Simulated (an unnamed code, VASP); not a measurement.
Two plane-wave programs on Be

File INCAR:

```
PREC = Accurate
ENCUT = 600
EDIFF = 1E-7
ISMEAR = -1
SIGMA = 0.15
LREAL = False
LASPH = True
NELM = 100
ALGO = Fast
ISIF = 3
LWAVE = False
LCHARG = False
GGA = PE
IBRION = 2
NSW = 80
EDIFFG = -0.001
```

KPOINTS

```
regular mesh
0
Gamma
  30 30 16
```

The input POSCAR:

```
Be
1.0
    2.2642877637      0.0000000000      0.0000000000
   -1.1321438818      1.9609307249      0.0000000000
    0.0000000000      0.0000000000      3.5612644735
Be
2
Direct
    0.3333333333      0.6666666667      0.7500000000
    0.6666666667      0.3333333333      0.2500000000
```

Input for the unnamed code:

```yaml
crystal:
  lattice:
    - [2.2642877637, 0.0, 0.0]
    - [-1.1321438818, 1.9609307249, 0.0]
    - [0.0, 0.0, 3.5612644735]
  atoms:
    - { symbol: Be, position: [0.3333333333, 0.6666666667, 0.75] }
    - { symbol: Be, position: [0.6666666667, 0.3333333333, 0.25] }
basis:
  ecutwfc: 420
kpoints:
  mp_grid: { grid: [30, 30, 16] }
hamiltonian:
  xc: pbe
scf:
  occupations: { method: fermi_dirac, width: 0.15 }
output:
  forces: true
  stress: true
  eigenvalues: true
  write_density: true
  write_potential: true
  elf: true
  volumetric_format: npy
relax:
  adjacent_minimum: "off"
  f_tol: 0.001
  max_steps: 60
  cell: { stress_tol: 0.01 }
```

Alike in both runs: task relaxation of cell and atoms; functional PBE; k mesh 30 × 30 × 16; occupations fermi-dirac, width 0.15 eV; no spin polarisation.

```csv
,VASP,unnamed code
version,VASP 6.6.1,unnamed code
potentials or method,"VASP PAW PBE potentials, release 64 (Be)","scalar-relativistic, plane waves, PAW"
plane-wave cutoff (eV),600,420
valence electrons in the cell,4,4
```

The unnamed code gave:

| Property | Result |
| --- | --- |
| gap on the k mesh at the Fermi level, each at its own relaxed structure (eV) | none |
| relaxed volume (Å³/atom) | 7.91 |
| relaxed length of the cell vector where the two differ most in proportion (Å) | 3.563 |

Question: What did VASP give for the same quantities?

Answer: gap on the k mesh at the Fermi level, each at its own relaxed structure (eV): none; relaxed volume (Å³/atom): 7.92; relaxed length of the cell vector where the two differ most in proportion (Å): 3.565.

A gap of «none» marks a metal or a gap that the smearing closes.

Time and hardware:

- unnamed code: 48 s of wall time on 1 thread of an Intel Xeon at 2.5 GHz (Skylake/Cascade Lake), started by `dft run input.yaml --threads 1 --pin off --max-ram 2560MiB --backend cpu --events-out ev --progress --plain --runs-dir out`.

Each run was timed once on a host shared with other jobs, which can slow it. The unnamed code's time covers its whole relaxation, of 4 steps. The unnamed code was a development build. These times show the scale of the cost.
